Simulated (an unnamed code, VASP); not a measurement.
# One calculation of Mg3Zn2O, two programs

The input INCAR:

```
SYSTEM = Mg3Zn2O
PREC = Accurate
ENCUT = 600
EDIFF = 1E-6
ISMEAR = 0
SIGMA = 0.1
LREAL = .False.
LASPH = .True.
NELM = 120
ALGO = Normal
ISIF = 2
LWAVE = .False.
LCHARG = .False.
GGA = PE
NBANDS = 27
GGA_COMPAT = .False.
```

The input KPOINTS:

```
Automatic mesh
0
Gamma
  12 12 12
  0 0 0
```

Contents of POSCAR:

```
Mg3Zn2O
1.0
    2.9199812339      1.6858519514      3.2272962947
   -2.9199812339      1.6858519514      3.2272962947
    0.0000000000     -3.3717039028      3.2272962947
Mg Zn O
3 2 1
Direct
    0.0000000000      0.0000000000      0.5000000000
    0.0000000000      0.5000000000      0.0000000000
    0.5000000000      0.0000000000      0.0000000000
    0.6197952810      0.6197952810      0.6197952810
    0.3802047190      0.3802047190      0.3802047190
    0.0000000000      0.0000000000      0.0000000000
```

Input for the unnamed code:

```yaml
crystal:
  lattice:
    - [2.9199812339, 1.6858519514, 3.2272962947]
    - [-2.9199812339, 1.6858519514, 3.2272962947]
    - [0.0, -3.3717039028, 3.2272962947]
  atoms:
    - { symbol: Mg, position: [0.0, 0.0, 0.5] }
    - { symbol: Mg, position: [0.0, 0.5, 0.0] }
    - { symbol: Mg, position: [0.5, 0.0, 0.0] }
    - { symbol: Zn, position: [0.619795281, 0.619795281, 0.619795281] }
    - { symbol: Zn, position: [0.380204719, 0.380204719, 0.380204719] }
    - { symbol: O, position: [0.0, 0.0, 0.0] }
basis:
  ecutwfc: 420
kpoints:
  mp_grid: { grid: [12, 12, 12] }
hamiltonian:
  xc: pbe
scf:
  occupations: { method: gaussian, width: 0.1 }
  initial_density: { chi_scale: 0.1 }
output:
  forces: true
  eigenvalues: true
  stress: true
```

Alike in both runs: task single point; functional PBE; k mesh 12 × 12 × 12; occupations gaussian, width 0.1 eV; no spin polarisation.

|  | VASP | unnamed code |
| --- | --- | --- |
| version | VASP 6.6.1 | unnamed code |
| potentials or method | VASP PAW PBE potentials, release 64 (Mg, Zn, O) | scalar-relativistic, plane waves, PAW |
| plane-wave cutoff (eV) | 600 | 420 |
| valence electrons in the cell | 36 | 60 |

```csv
,VASP,unnamed code,unnamed code less VASP
gap on the k mesh at the Fermi level (eV),none,none,-
pressure (GPa),-0.2,0.0,+0.16
"traceless stress, the component that is largest in VASP (GPa)",0.11,0.01,-0.100
rms of the force components (eV/Å),0.012,0.002,-0.0104
```

Atom by atom the forces differ by 0.010 eV/Å (rms over components). A gap of «none» marks a metal or a gap that the smearing closes. VASP's potentials hold 36 valence electrons a cell and the unnamed code's 60, so a difference there can come from the potentials and not from the codes.

Cost of the runs:

|  | unnamed code | VASP |
| --- | --- | --- |
| wall time | 67 s | not given |
| run on | 1 thread | 1 core |
| processor | Intel Xeon at 2.5 GHz (Skylake/Cascade Lake) | virtual AMD Turin |
| launch command | `dft run input.yaml --threads 1 --pin off --max-ram 2560MiB --backend cpu --events-out ev --progress --plain --runs-dir out` | `mpirun -np 1 vasp_std > vasp.out` |

Each run was timed once on a shared host, so it is rough. A run may also have computed things that aren't shown. The unnamed code was a development build. These times show the scale of the cost.
